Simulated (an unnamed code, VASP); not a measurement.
# Si2Mo in VASP and in the unnamed code

```
Mo Si
1.0
     4.58547    0.00000    0.00000
    -2.29274    3.97113    0.00000
     0.00000    0.00000    6.57976
Mo Si
3 6
Cartesian
  1.1464 1.9856 5.4831
  -1.1464 1.9856 1.0966
  2.2927 0.0000 3.2899
  0.0000 1.3015 3.2899
  1.1656 3.3204 1.0966
  3.4583 0.6508 5.4831
  2.2927 2.6696 3.2899
  1.1272 0.6508 1.0966
  -1.1656 3.3204 5.4831
```

Alike in both runs: task relaxation of cell and atoms; functional PBEsol; k mesh 7 × 7 × 4; occupations fermi-dirac, width 0.05 eV; no spin polarisation; Hubbard terms Mo d U = 8.0 eV.

|  | VASP | unnamed code |
| --- | --- | --- |
| version | VASP 6.6.1 | unnamed code |
| potentials or method | VASP PAW PBE potentials, release 64 (Mo_sv, Si) | unnamed-code PAW |
| plane-wave cutoff (eV) | 500 | 420 |
| valence electrons in the cell | 66 | 66 |

VASP gave:

```
gap on the k mesh at the Fermi level, each at its own relaxed structure (eV)  : 1.01
relaxed volume (Å³/atom)                                                      : 13.62
relaxed length of the cell vector where the two differ most in proportion (Å) : 4.634
```

Task: Which values does the unnamed code return?

Result: gap on the k mesh at the Fermi level, each at its own relaxed structure (eV): 1.31; relaxed volume (Å³/atom): 13.15; relaxed length of the cell vector where the two differ most in proportion (Å): 4.567.

VASP's potentials were made for PBE, not for PBEsol. The programs project onto different local orbitals, so the same U acts differently, and such runs can settle in different states.

Noted on the unnamed code's run: odd divisions of the mesh miss points on the zone boundary, where band edges often lie, so the gap on the mesh can be too wide; the plane-wave basis is chosen anew once the cell has moved, so the energies of steps on either side of that aren't comparable.

Run times:

|  | VASP | unnamed code |
| --- | --- | --- |
| wall time | not given | 13 s |
| run on | 1 core | 4 threads |
| processor | Intel Xeon 6975P-C (Granite Rapids) | AMD EPYC 7R43 (Zen 3) |
| launch command | `mpirun -np 1 vasp_std > vasp.out` | `dft run input.yaml --threads 4 --pin off --max-ram 11264MiB --backend cpu --events-out ev --progress --plain --runs-dir out` |

Each run was timed once on a host shared with other jobs, which can slow it. The unnamed code's time covers its whole relaxation, of 4 steps. The unnamed code was a development build.
